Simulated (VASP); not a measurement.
A run of VASP 6.6.1 is set up as follows.

INCAR

```
SYSTEM = ZnO
PREC     = Accurate       ! precision mode
ENCUT    = 520            ! plane-wave cutoff, eV
EDIFF    = 1E-6           ! SCF threshold, eV
ISMEAR   = 0              ! smearing method
SIGMA    = 0.02           ! smearing width, eV
LREAL    = .FALSE.        ! projectors in reciprocal space
LASPH    = .TRUE.         ! aspherical terms in the spheres
NELM     = 120            ! most SCF steps
ALGO     = Normal         ! electronic algorithm
ISIF     = 2              ! what is computed and relaxed
LWAVE    = .FALSE.        ! write WAVECAR
LCHARG   = .TRUE.         ! write CHGCAR
LDIPOL   = .TRUE.       
IDIPOL   = 3            
DIPOL    = 0.5 0.5 0.500
GGA      = PE             ! functional
IVDW     = 12             ! dispersion correction
LELF     = .TRUE.         ! ELF
LVHAR    = .TRUE.       
LVACPOTAV= .TRUE.       
NBANDS   = 16             ! bands
GGA_COMPAT= .FALSE.      
NELMDL   = -8
```

File KPOINTS:

```
Automatic mesh
0
G
  9 9 1
  0 0 0
```

File POSCAR:

```
ZnO
1.0
    3.1490000000      0.0000000000      0.0000000000
   -1.5745000000      2.7271139965      0.0000000000
    0.0000000000      0.0000000000     28.0000000000
Zn O
1 1
Direct
    0.3333333333      0.6666666667      0.5178571429
    0.6666666667      0.3333333333      0.4821428571
```

Potentials or basis: VASP PAW PBE potentials, release 64 (Zn, O).

Command:

```bash
$ cat potpaw_PBE.64/Zn/POTCAR potpaw_PBE.64/O/POTCAR > POTCAR
$ mpirun -np 1 vasp_std > vasp.out
```

(1) Predict the band gap on the k mesh.

(2) Predict the largest force.

## Answers

(1) 0.16 eV.

(2) 3.760 eV/Å.

Caveat: semilocal functionals underestimate gaps, and a narrow one can read as zero.

The PBE+D3(BJ) single point behind this (2 atoms in its input) took 70 s (wall time) on one MPI rank of Intel Xeon 8481C. The host was shared with other jobs.
